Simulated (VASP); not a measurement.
# Ga16CuN16 (a cell with a defect) in VASP: further runs, part 2 of 2

VASP 6.6.1. The steps go on from the part before.

### 3 Single point, PBE

INCAR reads:

```
SYSTEM = Ga16CuN16
  PREC = Accurate
  ENCUT = 520
  EDIFF = 1E-6
  ISMEAR = 0
  SIGMA = 0.01
  LREAL = Auto
  LASPH = .TRUE.
  NELM = 120
  ALGO = Normal
  ISIF = 2
  LWAVE = .FALSE.
  LCHARG = .FALSE.
  GGA = PE
  NELECT = 298.0
  NBANDS = 172
  GGA_COMPAT = .FALSE.
```

KPOINTS reads:

```
Automatic mesh
0
Gamma
  1 1 1
  0.25 0.25 0.25
```

POSCAR reads:

```
Ga16CuN16
1.0
    6.4372426918      0.0000000000      0.0000000000
   -3.2186213459      5.5748157015      0.0000000000
    0.0000000000      0.0000000000     10.4870679887
Ga N Cu
16 16 1
Direct
    0.3510384254      0.1737447469      0.2584207426
    0.1669456372      0.3354040476      0.5005551688
    0.3353696160      0.1661837510      0.7471136519
    0.1711410937      0.3440953386      0.9899189408
    0.3348695910      0.6663476702      0.2528450988
    0.1664826461      0.8346007935      0.5006446470
    0.3351698591      0.6660249898      0.7420100628
    0.1716694451      0.8297396443      0.9897427327
    0.8273827956      0.1735736966      0.2584353160
    0.6667361611      0.3349808980      0.5048303386
    0.8351522699      0.1663487953      0.7470082181
    0.6667843974      0.3346610757      0.9978615617
    0.8277014924      0.6506533987      0.2582365520
    0.6659687072      0.8345559121      0.5006270246
    0.8350101095      0.6660718136      0.7473144366
    0.6571916699      0.8306016219      0.9902167360
    0.3353612272      0.1688243764      0.4419386763
    0.1735053717      0.3409434469      0.1891803631
    0.3361824428      0.1693619679      0.9363891037
    0.1678440815      0.3319535916      0.6877905162
    0.3333677492      0.6681192082      0.4396652231
    0.1718996817      0.8295757413      0.1895992744
    0.3337411953      0.6677958318      0.9312324837
    0.1678001346      0.8334856870      0.6879790230
    0.8329118314      0.1687739929      0.4419137198
    0.6687240524      0.3327207806      0.1870141819
    0.8325625250      0.1691597552      0.9357687902
    0.6684532126      0.3332584228      0.6897716953
    0.8325412545      0.6663376172      0.4417781693
    0.6602403963      0.8278241215      0.1890114367
    0.8320994534      0.6655552711      0.9364522497
    0.6694443797      0.8336374668      0.6877564017
    0.0013493263      0.0011093808      0.1265695809
```

Potentials or basis: VASP PAW PBE potentials, release 64 (Ga_d, N, Cu).

Run with:

```sh
cat potpaw_PBE.64/Ga_d/POTCAR potpaw_PBE.64/N/POTCAR potpaw_PBE.64/Cu/POTCAR > POTCAR
mpirun -np 1 vasp_std > vasp.out
```

OUTCAR:

```text
SYSTEM = Ga16CuN16
   PREC = Accurate
   ENCUT = 520
   EDIFF = 1E-6
   ISMEAR = 0
   LREAL = Auto
   LASPH = .TRUE.
   NELM = 120
   ISIF = 2
   GGA = PE
   NELECT = 298.0

 ion  position               nearest neighbor table
   1  0.351  0.174  0.258-  26 1.92  17 1.93  22 2.05  18 2.05  33 2.39
   2  0.167  0.335  0.501-  25 1.96  21 1.96  20 1.96  17 1.97
   3  0.335  0.166  0.747-  28 1.95  24 1.96  20 1.96  19 1.99
   4  0.171  0.344  0.990-  23 1.91  27 1.97  19 1.98  18 2.09  33 2.39
   5  0.335  0.666  0.253-  18 1.93  30 1.93  22 1.94  21 1.96
   6  0.166  0.835  0.501-  29 1.96  17 1.96  24 1.96  21 1.97
   7  0.335  0.666  0.742-  20 1.95  32 1.95  24 1.95  23 1.98
[... 1254 lines left out ...]
  in kB       -5.7218697     -5.6521967     19.2234702      0.1046819      0.0240901      0.1819235
  external PRESSURE =       2.6164679 kB  Pullay stress =       0.0000000 kB

 VOLUME and BASIS-vectors are now :
 -----------------------------------------------------------------------------
  energy-cutoff  :      520.00
  volume of cell :      376.34
      direct lattice vectors                 reciprocal lattice vectors
     6.437242692  0.000000000  0.000000000     0.155346015  0.089689064  0.000000000
    -3.218621346  5.574815702  0.000000000     0.000000000  0.179378127  0.000000000
     0.000000000  0.000000000 10.487067989     0.000000000  0.000000000  0.095355537

 POSITION                                       TOTAL-FORCE (eV/Angst)
 -----------------------------------------------------------------------------------
      1.70050      0.96859      2.71008        -0.029776      0.028214      0.019613
     -0.00487      1.86982      5.24936         0.062471     -0.025244     -0.008813
      1.62397      0.92644      7.83503        -0.042411      0.036409      0.021010
     -0.00584      1.91827     10.38135         0.069782      0.014176      0.009237
      0.01092      3.71477      2.65160        -0.018715      0.007364      0.025590
     -1.61457      4.65275      5.25029         0.060163     -0.020298     -0.001352
[... 25 lines left out ...]
      1.62621      4.64738      7.21255        -0.010701     -0.001996      0.013202
      0.00512      0.00618      1.32734         0.020754     -0.038274     -0.005550
 -----------------------------------------------------------------------------------
    total drift:                               -0.003152      0.000563     -0.013388

  FREE ENERGIE OF THE ION-ELECTRON SYSTEM (eV)
  ---------------------------------------------------
  free  energy   TOTEN  =      -204.7893518524 eV

  energy  without entropy=     -204.7893518524  energy(sigma->0) =     -204.78935185
```

OSZICAR:

```text
N       E                     dE             d eps       ncg     rms          rms(c)
DAV:   1     0.527715242128E+04    0.52772E+04   -0.11170E+05  2128   0.325E+03
DAV:   2     0.121339305989E+04   -0.40638E+04   -0.38751E+04  2064   0.952E+02
DAV:   3    -0.108085112786E+02   -0.12242E+04   -0.11587E+04  2424   0.329E+02
[... 13 lines left out ...]
DAV:  17    -0.204789348199E+03    0.10634E-05   -0.23026E-04  3392   0.108E-01    0.299E-02
DAV:  18    -0.204789353869E+03   -0.56692E-05   -0.30955E-05  2488   0.406E-02    0.223E-02
DAV:  19    -0.204789351561E+03    0.23071E-05   -0.19938E-05  2928   0.842E-02    0.739E-03
DAV:  20    -0.204789351577E+03   -0.15592E-07   -0.13547E-05  2792   0.419E-02    0.548E-03
DAV:  21    -0.204789351852E+03   -0.27528E-06   -0.36878E-06  1768   0.161E-02
   1 F= -.20478935E+03 E0= -.20478935E+03  d E =-.263970E-46
```

Wall time 17 min (1 thread of Intel Xeon Platinum 8488C (Sapphire Rapids), shared host); peak memory 0.58 GiB.

Results:

| Quantity | Value |
| --- | --- |
| Free energy | -204.7894 eV |
| Largest force | 0.086 eV/Å |

Forces in eV/Å, atoms in the order of the input:
```
Ga  -0.030  0.028  0.020
Ga   0.062 -0.025 -0.009
Ga  -0.042  0.036  0.021
Ga   0.070  0.014  0.009
Ga  -0.019  0.007  0.026
Ga   0.060 -0.020 -0.001
Ga  -0.036  0.037  0.003
Ga   0.041 -0.028  0.004
Ga  -0.039  0.036  0.012
Ga   0.047 -0.025 -0.003
Ga  -0.046  0.020 -0.018
Ga   0.042 -0.010 -0.010
Ga  -0.034  0.004  0.019
Ga   0.053 -0.030 -0.016
Ga  -0.045  0.029  0.009
Ga   0.051 -0.069 -0.010
N   -0.013 -0.005 -0.015
N   -0.074  0.028  0.008
N   -0.003 -0.037 -0.029
N   -0.002  0.002  0.000
N    0.006 -0.007 -0.009
N    0.019 -0.016 -0.056
N   -0.013  0.002  0.000
N   -0.012  0.002 -0.011
N   -0.012 -0.008 -0.011
N   -0.002  0.004  0.004
N   -0.020  0.002  0.057
N   -0.005 -0.007  0.004
N    0.001  0.002 -0.010
N   -0.038  0.062  0.017
N    0.024  0.011 -0.012
N   -0.011 -0.002  0.013
Cu   0.021 -0.038 -0.006
```

Caveat: the k points lie up to 0.56 Å⁻¹ apart; the cell carries a net charge on a neutralising background, which shifts energy and pressure; the cell is charged against a uniform background, so pressure and absolute levels hang on convention.
